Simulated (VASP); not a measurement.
# Si2MoN4 in VASP: single point with PBE+D3(BJ)

Aim: the single point of Si2MoN4 with PBE+D3(BJ).

All numbers are computed with VASP 6.6.1; they aren't measurements. Logs are shortened: lines on timing, memory, paths and dates and some standing lists are left out, and cuts for length are marked.

## 1. The cell of the first run

The cell holds a sheet with vacuum, 7 atoms: a = 2.894 Å, b = 2.894 Å, c = 37.800 Å, α = 90.00°, β = 90.00°, γ = 120.00°.

## 2. Single point, PBE+D3(BJ)

The input, INCAR:

```
SYSTEM = Si2MoN4
ALGO = Normal
DIPOL = 0.5 0.5 0.278
EDIFF = 1E-6
ENCUT = 520
GGA = PE
GGA_COMPAT = .FALSE.
IDIPOL = 3
ISIF = 2
ISMEAR = 0
IVDW = 12
LASPH = .TRUE.
LCHARG = .FALSE.
LDIPOL = .TRUE.
LREAL = .FALSE.
LWAVE = .FALSE.
NBANDS = 30
NELM = 120
NELMDL = -8
PREC = Accurate
SIGMA = 0.03
```

The input, KPOINTS:

```
k-points
0
G
  18 18 1
  0 0 0
```

The input, POSCAR:

```
Si2MoN4
1.0
    2.8939869562      0.0000000000      0.0000000000
   -1.4469934781      2.5062662223      0.0000000000
    0.0000000000      0.0000000000     37.8000000028
N Si Mo
4 2 1
Direct
    0.3333333333      0.6666666667      0.1853470997
    0.6666666667      0.3333333333      0.2448895123
    0.6666666667      0.3333333333      0.3106660433
    0.3333333333      0.6666666667      0.3702084558
    0.6666666667      0.3333333333      0.1988565565
    0.6666666667      0.3333333333      0.3566989990
    0.0000000000      0.0000000000      0.2777777778
```

Potentials or basis: VASP PAW PBE potentials, release 64 (N, Si, Mo_sv).

On the command line:

```bash
cat potpaw_PBE.64/N/POTCAR potpaw_PBE.64/Si/POTCAR potpaw_PBE.64/Mo_sv/POTCAR > POTCAR
mpirun -np 1 vasp_std > vasp.out
```

OUTCAR:

```text
SYSTEM = Si2MoN4
   EDIFF = 1E-6
   ENCUT = 520
   GGA = PE
   ISIF = 2
   ISMEAR = 0
   IVDW = 12
   LASPH = .TRUE.
   LREAL = .FALSE.
   NELM = 120
   NELMDL = -8
   PREC = Accurate
 IVDW          = 12

 ion  position               nearest neighbor table
   1  0.333  0.667  0.185-   5 1.75   5 1.75   5 1.75
   2  0.667  0.333  0.245-   5 1.74   7 2.08   7 2.08   7 2.08
   3  0.667  0.333  0.311-   6 1.74   7 2.08   7 2.08   7 2.08
   4  0.333  0.667  0.370-   6 1.75   6 1.75   6 1.75
   5  0.667  0.333  0.199-   2 1.74   1 1.75   1 1.75   1 1.75
   6  0.667  0.333  0.357-   3 1.74   4 1.75   4 1.75   4 1.75
   7  0.000  0.000  0.278-   2 2.08   3 2.08   2 2.08   3 2.08   2 2.08   3 2.08

  LATTYP: Found a hexagonal cell.
 ALAT       =     2.8939869562
 C/A-ratio  =    13.0615654372

  Lattice vectors:

 A1 = (   2.8939869562,   0.0000000000,   0.0000000000)
 A2 = (  -1.4469934781,   2.5062662223,   0.0000000000)
 A3 = (   0.0000000000,   0.0000000000,  37.8000000028)

Analysis of symmetry for initial positions (statically):
=====================================================================
 Subroutine PRICEL returns:
 Original cell was already a primitive cell.

 Routine SETGRP: Setting up the symmetry group for a
 hexagonal supercell.

 Subroutine GETGRP returns: Found 12 space group operations
 (whereof  6 operations were pure point group operations)
 out of a pool of 24 trial point group operations.

The static configuration has the point symmetry C_3v.
 The point group associated with its full space group is D_3h.

Analysis of symmetry for dynamics (positions and initial velocities):
=====================================================================
 Subroutine PRICEL returns:
 Original cell was already a primitive cell.

 Routine SETGRP: Setting up the symmetry group for a
 hexagonal supercell.

 Subroutine GETGRP returns: Found 12 space group operations
 (whereof  6 operations were pure point group operations)
 out of a pool of 24 trial point group operations.

The dynamic configuration has the point symmetry C_3v.
 The point group associated with its full space group is D_3h.

 Subroutine INISYM returns: Found 12 space group operations
 (whereof  6 operations are pure point group operations),
 and found     1 'primitive' translations

----------------------------------------------------------------------------------------

                                     Primitive cell

  volume of cell :     274.1672

  direct lattice vectors                    reciprocal lattice vectors
     2.893986956  0.000000000  0.000000000     0.345544059  0.199499956  0.000000000
    -1.446993478  2.506266222  0.000000000     0.000000000  0.398999911  0.000000000
     0.000000000  0.000000000 37.800000003     0.000000000  0.000000000  0.026455026

  length of vectors
     2.893986956  2.893986956 37.800000003     0.398999911  0.398999911  0.026455026

  position of ions in fractional coordinates (direct lattice)
     0.333333333  0.666666667  0.185347100
     0.666666667  0.333333333  0.244889512
     0.666666667  0.333333333  0.310666043
     0.333333333  0.666666667  0.370208456
     0.666666667  0.333333333  0.198856556
     0.666666667  0.333333333  0.356698999
     0.000000000  0.000000000  0.277777778

  ion indices of the primitive-cell ions
   primitive index   ion index
                 1           1
                 2           2
                 3           3
                 4           4
                 5           5
                 6           6
                 7           7

----------------------------------------------------------------------------------------

 KPOINTS: k-points

Automatic generation of k-mesh.
 Grid dimensions read from file:
 generate k-points for:   18   18    1

 Generating k-lattice:

  Cartesian coordinates                     Fractional coordinates (reciprocal lattice)
     0.019196892  0.011083331  0.000000000     0.055555556 -0.000000000  0.000000000
     0.000000000  0.022166662  0.000000000     0.000000000  0.055555556  0.000000000
     0.000000000  0.000000000  0.026455026     0.000000000  0.000000000  1.000000000

  Length of vectors
     0.022166662  0.022166662  0.026455026

  Shift w.r.t. Gamma in fractional coordinates (k-lattice)
     0.000000000  0.000000000  0.000000000

 Subroutine IBZKPT returns following result:
 ===========================================

 Found     37 irreducible k-points:

 Following reciprocal coordinates:
            Coordinates               Weight
  0.000000  0.000000  0.000000      1.000000
  0.055556  0.000000  0.000000      6.000000
  0.111111  0.000000  0.000000      6.000000
  0.166667  0.000000  0.000000      6.000000
  0.222222  0.000000  0.000000      6.000000
  0.277778  0.000000  0.000000      6.000000
[... 16 lines left out ...]
  0.333333  0.111111  0.000000     12.000000
  0.388889  0.111111  0.000000     12.000000
 [... further k-points ...]
   k-points           NKPTS =     37   k-points in BZ     NKDIM =     37   number of bands    NBANDS=     30
   number of dos      NEDOS =    301   number of ions     NIONS =      7
   total plane-waves  NPLWV = 165888
   dimension x,y,z NGX =    24 NGY =   24 NGZ =  288
   dimension x,y,z NGXF=    48 NGYF=   48 NGZF=  576
   ions per type =               4   2   1
   NGX,Y,Z   is equivalent  to a cutoff of  13.79, 13.79, 12.67 a.u.
   NGXF,Y,Z  is equivalent  to a cutoff of  27.57, 27.57, 25.33 a.u.
 SYSTEM =  Si2MoN4
   PREC   = accura    normal or accurate (medium, high low for compatibility)
   ISTART =      0    job   : 0-new  1-cont  2-samecut
   ICHARG =      2    charge: 1-file 2-atom 10-const
   ISPIN  =      1    spin polarized calculation?
   LNONCOLLINEAR =      F non collinear calculations
   LSORBIT =      F    spin-orbit coupling
   LASPH  =      T    aspherical Exc in radial PAW
   ENCUT  =  520.0 eV  38.22 Ry    6.18 a.u.   5.38  5.38 70.28*2*pi/ulx,y,z
   NELM   =    120;   NELMIN=  2; NELMDL= -8     # of ELM steps
   EDIFF  = 0.1E-05   stopping-criterion for ELM
   LREAL  =      F    real-space projection
   EDIFFG = 0.1E-04   stopping-criterion for IOM
   NSW    =      0    number of steps for IOM
   IBRION =     -1    ionic relax: 0-MD 1-quasi-New 2-CG
   NFREE  =      0    steps in history (QN), initial steepest desc. (CG)
   ISIF   =      2    stress and relaxation
   ISYM   =      2    0-nonsym 1-usesym 2-fastsym
   POTIM  = 0.5000    time-step for ionic-motion
   TEBEG  =    0.0;   TEEND  =   0.0 temperature during run
   PSTRESS=    0.0 pullay stress
   NELECT =      42.0000    total number of electrons
   NUPDOWN=      -1.0000    fix difference up-down
   EMIN   =  10.00;   EMAX   =-10.00  energy-range for DOS
   EFERMI =   0.00;   METHOD = LEGACY
   ISMEAR =     0;   SIGMA  =   0.03  broadening in eV -4-tet -1-fermi 0-gaus
   EFERMI_NEDOS =   21; number of points for ismear=-14 and -15
   IALGO  =     38    algorithm
   IMIX   =      4    mixing-type and parameters
     AMIX     =   0.40;   BMIX     =  1.00
     AMIX_MAG =   1.60;   BMIX_MAG =  1.00
  volume/ion in A,a.u.               =      39.17       264.31
  Fermi-wavevector in a.u.,A,eV,Ry     =   0.875964  1.655331 10.439917  0.767312
  Thomas-Fermi vector in A             =   1.995708
   LORBIT       =      0    0 simple, 1 ext, 2 COOP (PROOUT), +10 PAW based schemes
   GGA     = PE    functional components
   LHFCALC =     F    Hartree Fock is set to
   AEXX    =    0.0000 exact exchange contribution
   IVDW    =    12    specifies the selected vdW correction
   LEPSILON=     F    determine dielectric tensor
   LRPA    =     F    only Hartree local field effects (RPA)
 non-spin polarized calculation
 Gauss-broadening in eV      SIGMA  =   0.03
  energy-cutoff  :      520.00
  volume of cell :      274.17
 maximum number of plane-waves:      7497
 NGX is ok and might be reduce to    24

 number of electron      41.9999996 magnetization

 dipolmoment           0.000000      0.000000      0.000000 electrons x Angstroem

 Free energy of the ion-electron system (eV)
  ---------------------------------------------------
  ext. energy  EPLUGINS =         0.00000000
  ---------------------------------------------------
  free energy    TOTEN  =       -61.72047607 eV

  energy without entropy =      -61.72047607  energy(sigma->0) =      -61.72047607

 E-fermi :  -1.4150     XC(G=0):  -3.3264

 val. band max:       -1.7027336169   @ k =   0.0000   0.0000   0.0000
 cond. band min:       0.0819691884   @ k =   0.3333   0.3333   0.0000
 fundamental gap:      1.7847028054
 Fermi energy:        -1.4149999167

 k-point     1 :       0.0000    0.0000    0.0000
  band No.  band energies     occupation
      1     -63.0672      2.00000
      2     -37.1927      2.00000
      3     -36.7662      2.00000
      4     -36.7662      2.00000
      5     -20.5250      2.00000
      6     -20.4226      2.00000
[... 22 lines left out ...]
     29       3.5173      0.00000
     30       3.7365      0.00000

 k-point     2 :       0.0556    0.0000    0.0000
  band No.  band energies     occupation
      1     -63.0634      2.00000
      2     -37.1867      2.00000
      3     -36.7964      2.00000
      4     -36.7726      2.00000
      5     -20.4733      2.00000
      6     -20.3734      2.00000
[... 22 lines left out ...]
     29       3.6119      0.00000
     30       3.8140      0.00000

 k-point     3 :       0.1111    0.0000    0.0000
  band No.  band energies     occupation
      1     -63.0526      2.00000
      2     -37.1692      2.00000
      3     -36.8829      2.00000
      4     -36.7912      2.00000
      5     -20.3200      2.00000
      6     -20.2272      2.00000
[... 22 lines left out ...]
     29       3.8681      0.00000
     30       4.0433      0.00000

 k-point     4 :       0.1667    0.0000    0.0000
  band No.  band energies     occupation
      1     -63.0360      2.00000
      2     -37.1423      2.00000
      3     -37.0134      2.00000
      4     -36.8195      2.00000
      5     -20.0705      2.00000
      6     -19.9889      2.00000
[... 22 lines left out ...]
     29       4.1306      0.00000
     30       4.3823      0.00000

 k-point     5 :       0.2222    0.0000    0.0000
  band No.  band energies     occupation
      1     -63.0155      2.00000
      2     -37.1706      2.00000
      3     -37.1092      2.00000
      4     -36.8539      2.00000
      5     -19.7345      2.00000
      6     -19.6679      2.00000
[... 22 lines left out ...]
     29       4.3372      0.00000
     30       4.8722      0.00000
[... 526 lines left out ...]
     29       4.8498      0.00000
     30       5.7266      0.00000

 k-point    22 :       0.2778    0.1111    0.0000
  band No.  band energies     occupation
      1     -62.9675      2.00000
      2     -37.4816      2.00000
      3     -37.0311      2.00000
      4     -36.9809      2.00000
      5     -18.7571      2.00000
      6     -18.7350      2.00000
[... 22 lines left out ...]
     29       5.3974      0.00000
     30       6.2856      0.00000

 k-point    23 :       0.3333    0.1111    0.0000
  band No.  band energies     occupation
      1     -62.9516      2.00000
      2     -37.5863      2.00000
      3     -37.0168      2.00000
      4     -37.0052      2.00000
      5     -18.3211      2.00000
      6     -18.3203      2.00000
[... 22 lines left out ...]
     29       5.8239      0.00000
     30       6.5653      0.00000

 k-point    24 :       0.3889    0.1111    0.0000
  band No.  band energies     occupation
      1     -62.9412      2.00000
      2     -37.6539      2.00000
      3     -37.0401      2.00000
      4     -36.9882      2.00000
      5     -17.9849      2.00000
      6     -17.9679      2.00000
[... 22 lines left out ...]
     29       6.0410      0.00000
     30       6.8880      0.00000

 [... further k-points ...]

------------------------ aborting loop because EDIFF is reached ----------------------------------------

 vacuum level on the upper side and lower side of the slab       (xc-potential included)        -0.007        -0.007

 Edisp (eV)   -1.85076

 E8    (eV) :    -0.7292

  FORCE on cell =-STRESS in cart. coord.  units (eV):
  Direction    XX          YY          ZZ          XY          YZ          ZX
  --------------------------------------------------------------------------------------
  -------------------------------------------------------------------------------------
  Total       0.02521     0.02521    -0.00465     0.00000    -0.00000     0.00000
  in kB       0.14732     0.14732    -0.02720     0.00000    -0.00000     0.00000
  external pressure =        0.09 kB  Pullay stress =        0.00 kB

 VOLUME and BASIS-vectors are now :
 -----------------------------------------------------------------------------
  energy-cutoff  :      520.00
  volume of cell :      274.17
      direct lattice vectors                 reciprocal lattice vectors
     2.893986956  0.000000000  0.000000000     0.345544059  0.199499956  0.000000000
    -1.446993478  2.506266222  0.000000000     0.000000000  0.398999911  0.000000000
     0.000000000  0.000000000 37.800000003     0.000000000  0.000000000  0.026455026

 POSITION                                       TOTAL-FORCE (eV/Angst)
 -----------------------------------------------------------------------------------
     -0.00000      1.67084      7.00612        -0.000000      0.000000      0.014710
      1.44699      0.83542      9.25682        -0.000000      0.000000     -0.038261
      1.44699      0.83542     11.74318        -0.000000      0.000000      0.038261
     -0.00000      1.67084     13.99388        -0.000000      0.000000     -0.014710
      1.44699      0.83542      7.51678         0.000000     -0.000000     -0.012096
      1.44699      0.83542     13.48322         0.000000     -0.000000      0.012096
      0.00000      0.00000     10.50000         0.000000     -0.000000     -0.000000
 -----------------------------------------------------------------------------------
    total drift:                                0.000000     -0.000000      0.000006

  FREE ENERGIE OF THE ION-ELECTRON SYSTEM (eV)
  ---------------------------------------------------
  free  energy   TOTEN  =       -63.5712393265 eV

  energy  without entropy=      -63.5712393265  energy(sigma->0) =      -63.57123933

 vacuum level on the upper side and lower side of the slab         3.678         3.678
```

It took 16 min on 1 thread of Oxide Virtual Turin-like, shared host; peak memory 0.55 GiB.

Results:

- Free energy: -63.5712 eV
- Largest force: 0.038 eV/Å
- Band gap on the k mesh: 1.78 eV (least direct gap 2.10 eV)
- Dispersion energy per atom: -0.264 eV

Forces in eV/Å, atoms in the order of the input:
```
N    0.000  0.000  0.015
N    0.000  0.000 -0.038
N    0.000  0.000  0.038
N    0.000  0.000 -0.015
Si   0.000  0.000 -0.012
Si   0.000  0.000  0.012
Mo   0.000  0.000  0.000
```

Levels at points of the mesh, in eV from the valence-band top:
```tsv
k point	band 19	band 20	band 21	band 22	band 23	band 24
(0.00, 0.00, 0.00)	-2.56	-2.33	0.00	2.82	2.82	3.16
(0.50, 0.00, 0.00)	-1.96	-1.91	-1.01	2.44	2.91	3.17
```
